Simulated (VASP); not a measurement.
Input of a VASP 6.6.1 run:

Contents of INCAR:

```
ALGO = Normal
EDIFF = 1E-6
ENCUT = 600
GGA = PE
GGA_COMPAT = F
ISIF = 2
ISMEAR = 0
LASPH = T
LCHARG = F
LREAL = F
LWAVE = F
NBANDS = 27
NELM = 120
PREC = Accurate
SIGMA = 0.1
```

The input KPOINTS:

```
k-points
0
Gamma
  14 14 6
```

File POSCAR:

```
Ca2AgF
1.0
    3.4792826830      0.0000000000      0.0000000000
    0.0000000000      3.4792826830      0.0000000000
    0.0000000000      0.0000000000      7.4931697576
Ca Ag F
2 1 1
Direct
    0.5000000000      0.5000000000      0.2534051513
    0.5000000000      0.5000000000      0.7465948487
    0.0000000000      0.0000000000      0.0000000000
    0.0000000000      0.0000000000      0.5000000000
```

Potentials or basis: VASP PAW PBE potentials, release 64 (Ca_sv, Ag, F).

Launch:

```console
$ cat potpaw_PBE.64/Ca_sv/POTCAR potpaw_PBE.64/Ag/POTCAR potpaw_PBE.64/F/POTCAR > POTCAR
$ mpirun -np 1 vasp_std > vasp.out
```

Question: What does it give for the band gap on the k mesh?

Answer: Zero (bands 19 and 20 overlap by 0.58 eV).

Question: What does it give for the largest force?

Answer: 0.019 eV/Å.

Stress tensor (GPa, compression positive):
```
 0.04  0.00  0.00
 0.00  0.04  0.00
 0.00  0.00 -0.04
```

Run time: the PBE single point behind this (4 atoms in its input) took 6.9 min of wall time on one MPI rank of Intel Xeon 8481C. The host was shared, so the time is rough.
